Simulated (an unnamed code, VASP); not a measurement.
## ZnS: VASP beside the unnamed code

```
CELL_PARAMETERS angstrom
3.78224 0.00000 0.00000
-1.89112 3.27551 0.00000
0.00000 0.00000 6.20818
ATOMIC_POSITIONS crystal
Zn 0.33333 0.66667 0.93750
Zn 0.66667 0.33333 0.43750
S 0.33333 0.66667 0.43750
S 0.66667 0.33333 0.93750
```

Change from the starting cell: polar distortion scaled by 0.00.

Alike in both runs: task single point; functional LDA; k mesh 9 × 9 × 6; no spin polarisation.

|  | VASP | unnamed code |
| --- | --- | --- |
| version | VASP 6.6.1 | unnamed code |
| potentials or method | VASP PAW LDA potentials, release 64 (Zn, S), cutoff 520 eV | scalar-relativistic, plane waves, PAW |
| occupations | gaussian, width 0.01 eV | fixed |
| valence electrons in the cell | 36 | 36 |

```csv
,VASP,unnamed code,unnamed code less VASP
gap on the k mesh at the Fermi level (eV),2.42,2.39,-0.033
least direct gap on the mesh (eV),2.44,2.41,-0.031
pressure (GPa),3.3,3.1,-0.28
"traceless stress, the component that is largest in VASP (GPa)",-5.31,-5.06,+0.252
```

LDA's correlation is that of Perdew and Zunger in VASP and of Perdew and Wang (1992) in the unnamed code.

Run times:

- unnamed code: 12 s of wall time on 4 threads of an AMD EPYC (Zen 3), started by `dft run input.yaml --threads 4 --pin off --max-ram 10240MiB --backend cpu --events-out ev --progress --plain --runs-dir out`.

Each time is that of a single run on a shared host, so it is rough. A run may also have computed things that aren't shown. The unnamed code was a development build. These times show the scale of the cost.
